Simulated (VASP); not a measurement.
# SnS2 in VASP: single point with PBE+D3(BJ)

Aim: the single point of SnS2 with PBE+D3(BJ).

Everything below comes from runs of VASP 6.6.1. Logs are shortened: lines on timing, memory, paths and dates and some standing lists are left out, and cuts for length are marked.

## 1. The cell of the first run

The cell holds a slab with vacuum, 9 atoms: a = 6.411 Å, b = 6.411 Å, c = 21.160 Å, α = 90.00°, β = 90.00°, γ = 120.00°.

## 2. Single point, PBE+D3(BJ)

Input file INCAR:

```
PREC     = Accurate       # precision mode
ENCUT    = 400            # plane-wave cutoff, eV
EDIFF    = 1E-6           # SCF threshold, eV
ISMEAR   = 0              # smearing method
SIGMA    = 0.04           # smearing width, eV
LREAL    = False          # projectors in reciprocal space
LASPH    = True           # aspherical terms in the spheres
NELM     = 120            # most SCF steps
ALGO     = Normal         # electronic algorithm
ISIF     = 2              # what is computed and relaxed
LWAVE    = False          # write WAVECAR
LCHARG   = True           # write CHGCAR
LDIPOL   = True         
IDIPOL   = 3            
DIPOL    = 0.5 0.5 0.419
GGA      = PE             # functional
IVDW     = 12             # dispersion correction
LELF     = True           # ELF
LVHAR    = True         
LVACPOTAV= True         
NBANDS   = 49             # bands
GGA_COMPAT= False        
NELMDL   = -8
```

Input file KPOINTS:

```
regular mesh
0
Gamma
  6 6 1
```

Input file POSCAR:

```
SnS2
1.0
    0.0000000000      6.4112813964      0.0000000000
   -5.5523325600     -3.2056406982      0.0000000000
    0.0000000000      0.0000000000     21.1600000000
S Sn
6 3
Direct
    0.6666670000      0.6666670000      0.3497817752
    0.3308106812      1.0002780844      0.3497772505
    0.9972144219      0.3307614539      0.3497789801
    0.3323761179      0.3340966293      0.4889131777
    0.9989542981      0.6650733438      0.4889367763
    0.6633503299      0.9985266356      0.4889307136
    0.3315749706      0.6659242627      0.4188211962
   -0.0017547046     -0.0007769622      0.4197028879
    0.6649411453      0.3325842206      0.4193155443
```

Potentials or basis: VASP PAW PBE potentials, release 64 (S, Sn_d).

Launch:

```console
> cat potpaw_PBE.64/S/POTCAR potpaw_PBE.64/Sn_d/POTCAR > POTCAR
> mpirun -np 1 vasp_std > vasp.out
```

OUTCAR:

```text
PREC = Accurate
   ENCUT = 400
   EDIFF = 1E-6
   ISMEAR = 0
   LREAL = False
   LASPH = True
   NELM = 120
   ISIF = 2
   GGA = PE
   IVDW = 12
   NELMDL = -8
 IVDW          = 12

 ion  position               nearest neighbor table
   1  0.667  0.667  0.350-   8 2.59   9 2.59   7 2.60
   2  0.331  0.000  0.350-   8 2.59   9 2.59   7 2.60
   3  0.997  0.331  0.350-   8 2.59   9 2.59   7 2.60
   4  0.332  0.334  0.489-   9 2.60   7 2.60   8 2.60
   5  0.999  0.665  0.489-   9 2.60   7 2.60   8 2.60
   6  0.663  0.999  0.489-   9 2.60   7 2.60   8 2.60
   7  0.332  0.666  0.419-   4 2.60   6 2.60   5 2.60   1 2.60   2 2.60   3 2.60   9 3.70   8 3.70
                             9 3.70   8 3.70   9 3.70   8 3.70
   8  0.998  0.999  0.420-   2 2.59   3 2.59   1 2.59   4 2.60   5 2.60   6 2.60   7 3.70   9 3.70
                             9 3.70   7 3.70   9 3.70   7 3.70
   9  0.665  0.333  0.419-   3 2.59   1 2.59   2 2.59   6 2.60   5 2.60   4 2.60   7 3.70   8 3.70
                             7 3.70   8 3.70   8 3.70   7 3.70

  LATTYP: Found a hexagonal cell.
 ALAT       =     6.4112813964
 C/A-ratio  =     3.3004322680

  Lattice vectors:

 A1 = (   0.0000000000,   6.4112813964,   0.0000000000)
 A2 = (  -5.5523325600,  -3.2056406982,   0.0000000000)
 A3 = (   0.0000000000,   0.0000000000,  21.1600000000)

Analysis of symmetry for initial positions (statically):
=====================================================================
 Subroutine PRICEL returns:
 Original cell was already a primitive cell.

 Routine SETGRP: Setting up the symmetry group for a
 hexagonal supercell.

 Subroutine GETGRP returns: Found  1 space group operations
 (whereof  1 operations were pure point group operations)
 out of a pool of 24 trial point group operations.

The static configuration has the point symmetry C_1 .

Analysis of symmetry for dynamics (positions and initial velocities):
=====================================================================
 Subroutine PRICEL returns:
 Original cell was already a primitive cell.

 Routine SETGRP: Setting up the symmetry group for a
 hexagonal supercell.

 Subroutine GETGRP returns: Found  1 space group operations
 (whereof  1 operations were pure point group operations)
 out of a pool of 24 trial point group operations.

The dynamic configuration has the point symmetry C_1 .

 Subroutine INISYM returns: Found  1 space group operations
 (whereof  1 operations are pure point group operations),
 and found     1 'primitive' translations

----------------------------------------------------------------------------------------

                                     Primitive cell

  volume of cell :     753.2445

  direct lattice vectors                    reciprocal lattice vectors
     0.000000000  6.411281396  0.000000000    -0.090052243  0.155975060  0.000000000
    -5.552332560 -3.205640698  0.000000000    -0.180104486  0.000000000  0.000000000
     0.000000000  0.000000000 21.160000000     0.000000000  0.000000000  0.047258979

  length of vectors
     6.411281396  6.411281396 21.160000000     0.180104486  0.180104486  0.047258979

  position of ions in fractional coordinates (direct lattice)
     0.666667000  0.666667000  0.349781775
     0.330810681  0.000278084  0.349777250
     0.997214422  0.330761454  0.349778980
     0.332376118  0.334096629  0.488913178
     0.998954298  0.665073344  0.488936776
     0.663350330  0.998526636  0.488930714
     0.331574971  0.665924263  0.418821196
     0.998245295  0.999223038  0.419702888
     0.664941145  0.332584221  0.419315544

  ion indices of the primitive-cell ions
   primitive index   ion index
                 1           1
                 2           2
                 3           3
                 4           4
                 5           5
                 6           6
                 7           7
                 8           8
                 9           9

----------------------------------------------------------------------------------------

 KPOINTS: regular mesh

Automatic generation of k-mesh.
 Grid dimensions read from file:
 generate k-points for:    6    6    1

 Generating k-lattice:

  Cartesian coordinates                     Fractional coordinates (reciprocal lattice)
    -0.015008707  0.025995843  0.000000000     0.166666667  0.000000000  0.000000000
    -0.030017414  0.000000000  0.000000000     0.000000000  0.166666667  0.000000000
     0.000000000  0.000000000  0.047258979     0.000000000  0.000000000  1.000000000

  Length of vectors
     0.030017414  0.030017414  0.047258979

  Shift w.r.t. Gamma in fractional coordinates (k-lattice)
     0.000000000  0.000000000  0.000000000

 Subroutine IBZKPT returns following result:
 ===========================================

 Found     20 irreducible k-points:

 Following reciprocal coordinates:
            Coordinates               Weight
  0.000000  0.000000  0.000000      1.000000
  0.166667 -0.000000  0.000000      2.000000
  0.000000  0.166667  0.000000      2.000000
 -0.166667  0.166667  0.000000      2.000000
  0.333333 -0.000000  0.000000      2.000000
  0.000000  0.333333  0.000000      2.000000
[... 12 lines left out ...]
  0.500000 -0.166667  0.000000      2.000000
  0.333333  0.333333  0.000000      2.000000
   k-points           NKPTS =     20   k-points in BZ     NKDIM =     20   number of bands    NBANDS=     49
   number of dos      NEDOS =    301   number of ions     NIONS =      9
   total plane-waves  NPLWV = 246960
   dimension x,y,z NGX =    42 NGY =   42 NGZ =  140
   dimension x,y,z NGXF=    84 NGYF=   84 NGZF=  280
   ions per type =               6   3
   NGX,Y,Z   is equivalent  to a cutoff of  10.89, 10.89, 11.00 a.u.
   NGXF,Y,Z  is equivalent  to a cutoff of  21.78, 21.78, 22.00 a.u.
 SYSTEM =  unknown system
   PREC   = accura    normal or accurate (medium, high low for compatibility)
   ISTART =      0    job   : 0-new  1-cont  2-samecut
   ICHARG =      2    charge: 1-file 2-atom 10-const
   ISPIN  =      1    spin polarized calculation?
   LNONCOLLINEAR =      F non collinear calculations
   LSORBIT =      F    spin-orbit coupling
   LASPH  =      T    aspherical Exc in radial PAW
   ENCUT  =  400.0 eV  29.40 Ry    5.42 a.u.  10.46 10.46 34.51*2*pi/ulx,y,z
   NELM   =    120;   NELMIN=  2; NELMDL= -8     # of ELM steps
   EDIFF  = 0.1E-05   stopping-criterion for ELM
   LREAL  =      F    real-space projection
   EDIFFG = 0.1E-04   stopping-criterion for IOM
   NSW    =      0    number of steps for IOM
   IBRION =     -1    ionic relax: 0-MD 1-quasi-New 2-CG
   NFREE  =      0    steps in history (QN), initial steepest desc. (CG)
   ISIF   =      2    stress and relaxation
   ISYM   =      2    0-nonsym 1-usesym 2-fastsym
   POTIM  = 0.5000    time-step for ionic-motion
   TEBEG  =    0.0;   TEEND  =   0.0 temperature during run
   PSTRESS=    0.0 pullay stress
   NELECT =      78.0000    total number of electrons
   NUPDOWN=      -1.0000    fix difference up-down
   EMIN   =  10.00;   EMAX   =-10.00  energy-range for DOS
   EFERMI =   0.00;   METHOD = LEGACY
   ISMEAR =     0;   SIGMA  =   0.04  broadening in eV -4-tet -1-fermi 0-gaus
   EFERMI_NEDOS =   21; number of points for ismear=-14 and -15
   IALGO  =     38    algorithm
   IMIX   =      4    mixing-type and parameters
     AMIX     =   0.40;   BMIX     =  1.00
     AMIX_MAG =   1.60;   BMIX_MAG =  1.00
  volume/ion in A,a.u.               =      83.69       564.79
  Fermi-wavevector in a.u.,A,eV,Ry     =   0.768766  1.452758  8.041067  0.591002
  Thomas-Fermi vector in A             =   1.869610
   LORBIT       =      0    0 simple, 1 ext, 2 COOP (PROOUT), +10 PAW based schemes
   GGA     = PE    functional components
   LHFCALC =     F    Hartree Fock is set to
   AEXX    =    0.0000 exact exchange contribution
   IVDW    =    12    specifies the selected vdW correction
   LEPSILON=     F    determine dielectric tensor
   LRPA    =     F    only Hartree local field effects (RPA)
 non-spin polarized calculation
 Gauss-broadening in eV      SIGMA  =   0.04
  energy-cutoff  :      400.00
  volume of cell :      753.24
 maximum number of plane-waves:     13716
 NGX is ok and might be reduce to    42
   NGX = 21   NGY = 21   NGZ = 69

 dipolmoment           0.000000      0.000000     -0.000000 electrons x Angstroem

 number of electron      78.0000021 magnetization

 dipolmoment           0.000000      0.000000      0.001686 electrons x Angstroem

 Free energy of the ion-electron system (eV)
  ---------------------------------------------------
  ext. energy  EPLUGINS =         0.00000000
  ---------------------------------------------------
  free energy    TOTEN  =       -39.63937021 eV

  energy without entropy =      -39.63937021  energy(sigma->0) =      -39.63937021

 E-fermi :  -3.5078     XC(G=0):  -3.1264

 val. band max:       -3.7637623162   @ k =   0.1667   0.1667   0.0000
 cond. band min:      -2.1725162549   @ k =   0.0000   0.5000   0.0000
 fundamental gap:      1.5912460613
 Fermi energy:        -3.5077906146

 k-point     1 :       0.0000    0.0000    0.0000
  band No.  band energies     occupation
      1     -24.5091      2.00000
      2     -24.5091      2.00000
      3     -24.5079      2.00000
      4     -24.5079      2.00000
      5     -24.4878      2.00000
      6     -24.4878      2.00000
[... 41 lines left out ...]
     48       2.4857      0.00000
     49       2.4859      0.00000

 k-point     2 :       0.1667   -0.0000    0.0000
  band No.  band energies     occupation
      1     -24.5300      2.00000
      2     -24.5246      2.00000
      3     -24.4926      2.00000
      4     -24.4903      2.00000
      5     -24.4865      2.00000
      6     -24.4834      2.00000
[... 41 lines left out ...]
     48       2.4211      0.00000
     49       2.6876      0.00000

 k-point     3 :       0.0000    0.1667    0.0000
  band No.  band energies     occupation
      1     -24.5300      2.00000
      2     -24.5246      2.00000
      3     -24.4926      2.00000
      4     -24.4903      2.00000
      5     -24.4865      2.00000
      6     -24.4834      2.00000
[... 41 lines left out ...]
     48       2.4211      0.00000
     49       2.6829      0.00000

 k-point     4 :      -0.1667    0.1667    0.0000
  band No.  band energies     occupation
      1     -24.5300      2.00000
      2     -24.5246      2.00000
      3     -24.4926      2.00000
      4     -24.4903      2.00000
      5     -24.4865      2.00000
      6     -24.4834      2.00000
[... 769 lines left out ...]
     48       2.5344      0.00000
     49       2.5596      0.00000

 k-point    19 :       0.5000   -0.1667    0.0000
  band No.  band energies     occupation
      1     -24.5496      2.00000
      2     -24.5334      2.00000
      3     -24.5195      2.00000
      4     -24.4689      2.00000
      5     -24.4679      2.00000
      6     -24.4631      2.00000
[... 41 lines left out ...]
     48       2.5343      0.00000
     49       2.5596      0.00000

 k-point    20 :       0.3333    0.3333    0.0000
  band No.  band energies     occupation
      1     -24.5383      2.00000
      2     -24.5382      2.00000
      3     -24.5375      2.00000
      4     -24.4628      2.00000
      5     -24.4626      2.00000
      6     -24.4618      2.00000
[... 41 lines left out ...]
     48       2.5380      0.00000
     49       2.8462      0.00000

------------------------ aborting loop because EDIFF is reached ----------------------------------------

 Edisp (eV)   -2.04957

 E8    (eV) :    -0.8984

  FORCE on cell =-STRESS in cart. coord.  units (eV):
  Direction    XX          YY          ZZ          XY          YZ          ZX
  --------------------------------------------------------------------------------------
  -------------------------------------------------------------------------------------
  Total      -2.14953    -2.15045    -0.21371     0.00065    -0.00028    -0.00011
  in kB      -4.57212    -4.57408    -0.45457     0.00139    -0.00059    -0.00023
  external pressure =       -3.20 kB  Pullay stress =        0.00 kB

 VOLUME and BASIS-vectors are now :
 -----------------------------------------------------------------------------
  energy-cutoff  :      400.00
  volume of cell :      753.24
      direct lattice vectors                 reciprocal lattice vectors
     0.000000000  6.411281396  0.000000000    -0.090052243  0.155975060  0.000000000
    -5.552332560 -3.205640698  0.000000000    -0.180104486  0.000000000  0.000000000
     0.000000000  0.000000000 21.160000000     0.000000000  0.000000000  0.047258979

 POSITION                                       TOTAL-FORCE (eV/Angst)
 -----------------------------------------------------------------------------------
     -3.70156      2.13709      7.40138         0.013263     -0.031672     -0.000832
     -0.00154      2.12003      7.40129         0.022585      0.028266     -0.000464
     -1.83650      5.33312      7.40132        -0.036017      0.004015     -0.000634
     -1.85502      1.05996     10.34540         0.023092     -0.004485     -0.025716
     -3.69271      4.27259     10.34590        -0.016288     -0.018188     -0.028803
     -5.54415      1.05201     10.34577        -0.007203      0.023470     -0.028043
     -3.69743     -0.00889      8.86226         0.000479     -0.000214      0.017584
     -5.54802      3.19688      8.88091        -0.000277     -0.000516      0.041017
     -1.84662      3.19698      8.87272         0.000367     -0.000674      0.025892
 -----------------------------------------------------------------------------------
    total drift:                               -0.001119      0.002317      0.000390

  FREE ENERGIE OF THE ION-ELECTRON SYSTEM (eV)
  ---------------------------------------------------
  free  energy   TOTEN  =       -41.6889393557 eV

  energy  without entropy=      -41.6889393557  energy(sigma->0) =      -41.68893936

 vacuum level on the upper side and lower side of the slab         3.064         3.055
```

Run time: 13 min. Hardware: 1 thread of Intel Xeon Platinum 8488C (Sapphire Rapids), shared host; peak memory 0.76 GiB.

What came out:

```
Free energy                : -41.6889 eV
Largest force              : 0.041 eV/Å
Band gap on the k mesh     : 1.59 eV
Dispersion energy per atom : -0.228 eV
```

Forces on the atoms (eV/Å):
```
S    0.013 -0.032 -0.001
S    0.023  0.028  0.000
S   -0.036  0.004 -0.001
S    0.023 -0.004 -0.026
S   -0.016 -0.018 -0.029
S   -0.007  0.023 -0.028
Sn   0.000  0.000  0.018
Sn   0.000 -0.001  0.041
Sn   0.000 -0.001  0.026
```

Levels at points of the mesh, in eV from the valence-band top:
```tsv
k point	band 35	band 36	band 37	band 38	band 39	band 40	band 41	band 42	band 43	band 44
(0.00, 0.00, 0.00)	-0.56	-0.48	-0.48	-0.10	-0.10	2.34	2.69	2.69	3.80	5.41
(0.50, 0.00, 0.00)	-0.74	-0.43	-0.27	-0.26	-0.23	1.59	2.85	2.85	4.82	5.55
(0.00, 0.50, 0.00)	-0.74	-0.43	-0.27	-0.26	-0.23	1.59	2.85	2.85	4.82	5.55
(0.50, 0.50, 0.00)	-0.74	-0.43	-0.27	-0.26	-0.23	1.59	2.85	2.85	4.82	5.55
```

Caveat: spin-orbit coupling is left out, which moves the levels of the heavy elements.
